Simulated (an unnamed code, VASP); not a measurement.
Two plane-wave programs on SnO

```
Sn O
1.0
     3.35501    0.00000    0.00000
     0.00000    5.67410    0.00000
     0.00000    0.00000    4.22197
Sn O
2 2
Cartesian
  0.0000 1.3159 2.1665
  1.6775 4.3582 0.0555
  0.0000 5.0570 3.1110
  1.6775 0.6171 1.0000
```

Alike in both runs: task single point; functional PBE; k mesh 6 × 4 × 4; occupations gaussian, width 0.1 eV; no spin polarisation.

|  | VASP | unnamed code |
| --- | --- | --- |
| version | VASP 6.6.1 | unnamed code |
| potentials or method | VASP PAW PBE potentials, release 64 (Sn_d, O_h) | scalar-relativistic, plane waves, PAW |
| plane-wave cutoff (eV) | 1340 | 420 |
| valence electrons in the cell | 40 | 40 |

```tsv
	VASP	unnamed code	unnamed code less VASP
gap on the k mesh at the Fermi level (eV)	1.65	1.66	+0.007
least direct gap on the mesh (eV)	2.39	2.40	+0.006
pressure (GPa)	0.5	0.3	-0.15
traceless stress, the component that is largest in VASP (GPa)	-0.17	-0.20	-0.027
rms of the force components (eV/Å)	0.032	0.054	+0.0226
```

Atom by atom the forces differ by 0.030 eV/Å (rms over components).

How long it took:

|  | VASP | unnamed code |
| --- | --- | --- |
| wall time | not given | 2.6 s |
| run on | 1 core | 1 thread |
| processor | AMD EPYC 7R13 (Zen 3) | Intel Xeon 6975P-C (Granite Rapids) |
| launch command | `mpirun -np 1 vasp_std > vasp.out` | `dft run input.yaml --threads 1 --pin off --max-ram 2560MiB --backend cpu --events-out ev --progress --plain --runs-dir out` |

Each run was timed once on a shared host, so it is rough. A run may also have computed things that aren't shown. The unnamed code was a development build.
